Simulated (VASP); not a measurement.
**Ni2AsPC: single point with r2SCAN**

Ni2AsPC:

```xyz
5
Lattice="-0.0467 3.4924 -0.0421 3.5204 -0.0467 0.0568 1.6680 1.7740 -4.3181" Properties=species:S:1:pos:R:3 pbc="T T T"
C     5.0573    1.7725   -4.2457
Ni    1.6377    3.4854   -2.0505
Ni    3.5794    1.7983   -2.2513
P     1.8455    1.7694   -1.1230
As    3.4718    3.6344   -3.1830
```

| Item | Value |
| --- | --- |
| Program | VASP 6.6.1 |
| Task | single point |
| Functional | r2SCAN |
| Potentials or basis | VASP PAW PBE potentials, release 64 (C, Ni, P, As) |
| Cutoff | 580 eV |
| k mesh | 6 × 6 × 4, shifted |
| Occupations | methfessel-paxton, width 0.0293 eV |
| Spin | no spin polarisation |

```
Pressure               : 66.3 GPa
Largest force          : 10.247 eV/Å
Band gap on the k mesh : zero (bands 17 and 18 overlap by 1.93 eV)
```

Forces on the atoms (eV/Å):
```
C   -1.204 -0.084  0.035
Ni   1.729  0.933  0.667
Ni   0.443  3.787  3.587
P    0.215 -0.462  4.994
As  -1.183 -4.174 -9.284
```

Stress tensor (GPa, compression positive):
```
 47.68   2.22   2.81
  2.22 101.47  10.33
  2.81  10.33  49.84
```

Levels at points of the mesh, in eV from the Fermi level:
```csv
k point,band 13,band 14,band 15,band 16,band 17,band 18,band 19,band 20,band 21,band 22
"(0.08, 0.00, 0.12)",-2.29,-2.13,-2.09,-1.36,-0.61,-0.18,1.68,2.90,3.88,5.50
```

It took 13 min on 1 thread of Intel Xeon 8481C, on a shared host, peak memory 0.26 GiB.

Caveat: the k points lie up to 0.36 Å⁻¹ apart, too coarse for converged energies and pressures of a metal; the PAW data sets were made with another functional, which shifts forces and pressure a little. Spin polarisation is off, so any magnetic state and its effect on volume and gap are missing.
